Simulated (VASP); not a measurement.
Input of a VASP 6.6.1 run:

Contents of POSCAR:

```
Sn
1.0
    0.0000000000      3.2678173663      3.2678173663
    3.2678173663      0.0000000000      3.2678173663
    3.2678173663      3.2678173663      0.0000000000
Sn
2
Direct
    0.0000000000      0.0000000000      0.0000000000
    0.2500000000      0.2500000000      0.2500000000
```

File INCAR.step1:

```
PREC     = Accurate       # precision mode
ENCUT    = 550            # plane-wave cutoff, eV
ISMEAR   = -1             # smearing method
SIGMA    = 0.03           # smearing width, eV
LREAL    = False          # projectors in reciprocal space
LASPH    = True           # aspherical terms in the spheres
NELM     = 120            # most SCF steps
NBANDS   = 21             # bands
GGA      = PE             # functional
ALGO     = Normal         # electronic algorithm
EDIFF    = 1E-5           # SCF threshold, eV
LWAVE    = True           # write WAVECAR
LCHARG   = False          # write CHGCAR
GGA_COMPAT= False
```

The input INCAR.step2:

```
PREC     = Accurate       # precision mode
ENCUT    = 550            # plane-wave cutoff, eV
EDIFF    = 1E-6           # SCF threshold, eV
ISMEAR   = -1             # smearing method
SIGMA    = 0.03           # smearing width, eV
LREAL    = False          # projectors in reciprocal space
LASPH    = True           # aspherical terms in the spheres
NELM     = 120            # most SCF steps
ALGO     = Normal         # electronic algorithm
ISIF     = 2              # what is computed and relaxed
LWAVE    = False          # write WAVECAR
LCHARG   = True           # write CHGCAR
METAGGA  = R2SCAN         # meta-GGA
LMIXTAU  = True         
LUSE_VDW = True         
IVDW_NL  = 2            
BPARAM   = 11.95        
CPARAM   = 0.0093       
LELF     = True           # ELF
LVHAR    = True         
NBANDS   = 21             # bands
ISTART   = 1            
GGA_COMPAT= False
```

Contents of KPOINTS:

```
regular mesh
0
Gamma
  6 6 6
```

Potentials or basis: VASP PAW PBE potentials, release 64 (Sn_d).

Command:

```bash
$ cat potpaw_PBE.64/Sn_d/POTCAR > POTCAR
$ cp INCAR.step1 INCAR
$ mpirun -np 1 vasp_std > vasp.out
$ cp INCAR.step2 INCAR
$ mpirun -np 1 vasp_std > vasp.out
```

**Question.** What does it give for the pressure?

**Answer.** 0.0 GPa.

**Question.** What does it give for the band gap on the k mesh?

**Answer.** Zero (filled and empty bands touch).

Caveat: the PAW data sets were made with another functional, which shifts forces and pressure a little; spin-orbit coupling is left out, which moves the levels of the heavy elements.

The VASP run behind this (2 atoms in its input) took 3.4 min (wall time) on one MPI rank of Intel Xeon 8481C. The host was shared, so the time is rough.
